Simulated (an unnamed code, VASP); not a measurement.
Two plane-wave programs on Si3N4

```
Si N
1.0
     7.77118    0.00000    0.00000
    -3.88559    6.73004    0.00000
     0.00000    0.00000    5.63356
Si N
12 16
Direct
  0.51174 0.08250 0.19287
  0.91750 0.42924 0.19287
  0.57076 0.48826 0.19287
  0.08250 0.51174 0.69287
  0.42924 0.91750 0.69287
  0.48826 0.57076 0.69287
  0.16752 0.25344 0.98547
  0.74656 0.91408 0.98547
  0.08592 0.83248 0.98547
  0.25344 0.16752 0.48547
  0.91408 0.74656 0.48547
  0.83248 0.08592 0.48547
  0.00000 0.00000 0.98627
  0.00000 0.00000 0.48627
  0.33333 0.66667 0.63636
  0.66667 0.33333 0.13636
  0.34424 0.95473 0.96559
  0.04527 0.38951 0.96559
  0.61049 0.65576 0.96559
  0.95473 0.34424 0.46559
  0.38951 0.04527 0.46559
  0.65576 0.61049 0.46559
  0.31907 0.31513 0.23179
  0.68487 0.00394 0.23179
  0.99606 0.68093 0.23179
  0.31513 0.31907 0.73179
  0.00394 0.68487 0.73179
  0.68093 0.99606 0.73179
```

Alike in both runs: functional PBEsol; k mesh 6 × 6 × 4; no spin polarisation.

The unnamed code relaxed the structure, and its values are those at the end. VASP's run is a single point on that final structure, the one shown.

```csv
,VASP,unnamed code
version,VASP 6.6.1,unnamed code
potentials or method,"VASP PAW PBE potentials, release 64 (Si, N), cutoff 600 eV","scalar-relativistic, plane waves, PAW"
occupations,"gaussian, width 0.01 eV",fixed
valence electrons in the cell,128,128
```

|  | VASP | unnamed code | unnamed code less VASP |
| --- | --- | --- | --- |
| gap on the k mesh at the Fermi level (eV) | 4.54 | 4.55 | +0.008 |
| least direct gap on the mesh (eV) | 4.61 | 4.61 | +0.008 |
| pressure (GPa) | 0.1 | 0.0 | -0.11 |
| rms of the force components (eV/Å) | 0.004 | 0.000 | -0.0039 |

VASP's potentials were made for PBE, not for PBEsol.

How long it took:

|  | unnamed code | VASP |
| --- | --- | --- |
| wall time | 44 s | not given |
| run on | 8 threads | 1 core |
| processor | Intel Xeon Platinum 8488C (Sapphire Rapids) | Intel Xeon Platinum 8488C (Sapphire Rapids) |
| launch command | `dft run input.yaml --threads 8 --pin off --max-ram 22528MiB --backend cpu --events-out ev --progress --plain --runs-dir out` | `mpirun -np 1 vasp_std > vasp.out` |

Each run was timed once on a host shared with other jobs, which can slow it. The unnamed code's time covers its whole relaxation, of 4 steps. The unnamed code was a development build.
